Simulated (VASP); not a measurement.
A run of VASP 6.6.1 is set up as follows.

File POSCAR:

```
AgBr
1.0
    0.0000000000      2.8701500000      2.8701500000
    2.8701500000      0.0000000000      2.8701500000
    2.8701500000      2.8701500000      0.0000000000
Ag Br
1 1
Direct
    0.0000000000      0.0000000000      0.0000000000
    0.5000000000      0.5000000000      0.5000000000
```

The input INCAR.step1:

```
SYSTEM = AgBr
PREC     = Accurate       ! precision mode
ENCUT    = 450            ! plane-wave cutoff, eV
EDIFF    = 1E-5           ! SCF threshold, eV
ISMEAR   = 0              ! smearing method
SIGMA    = 0.02           ! smearing width, eV
LREAL    = .FALSE.        ! projectors in reciprocal space
LASPH    = .TRUE.         ! aspherical terms in the spheres
ALGO     = Normal         ! electronic algorithm
NELM     = 100            ! most SCF steps
ISIF     = 2              ! what is computed and relaxed
LWAVE    = .TRUE.         ! write WAVECAR
LCHARG   = .FALSE.        ! write CHGCAR
GGA      = PE             ! functional
```

Contents of INCAR.step2:

```
SYSTEM = AgBr
PREC     = Accurate       ! precision mode
ENCUT    = 450            ! plane-wave cutoff, eV
EDIFF    = 1E-7           ! SCF threshold, eV
ISMEAR   = 0              ! smearing method
SIGMA    = 0.02           ! smearing width, eV
LREAL    = .FALSE.        ! projectors in reciprocal space
LASPH    = .TRUE.         ! aspherical terms in the spheres
ALGO     = Normal         ! electronic algorithm
NELM     = 100            ! most SCF steps
ISIF     = 2              ! what is computed and relaxed
LWAVE    = .FALSE.        ! write WAVECAR
LCHARG   = .FALSE.        ! write CHGCAR
PRECFOCK = Fast         
ISTART   = 1            
GGA      = PE             ! functional
LHFCALC  = .TRUE.         ! exact exchange
HFSCREEN = 0.2            ! screening, 1/A
```

File KPOINTS:

```
k-points
0
Gamma
  4 4 4
```

Potentials or basis: VASP PAW PBE potentials, release 64 (Ag, Br).

The run is started by

```console
$ cat potpaw_PBE.64/Ag/POTCAR potpaw_PBE.64/Br/POTCAR > POTCAR
$ cp INCAR.step1 INCAR
$ mpirun -np 1 vasp_std > vasp.out
$ cp INCAR.step2 INCAR
$ mpirun -np 1 vasp_std > vasp.out
```

Estimate the pressure.

2.2 GPa.

Predict the band gap on the k mesh.

2.03 eV (least direct gap 3.87 eV).

Caveat: the k points lie up to 0.47 Å⁻¹ apart; the PAW data sets were made with another functional, which shifts forces and pressure a little. A k mesh can miss the band edges.

Cost: the HSE06 single point behind this (2 atoms in its input) took 1.8 min on one MPI rank of AMD EPYC 7R43 (Zen 3). The host was shared with other jobs.
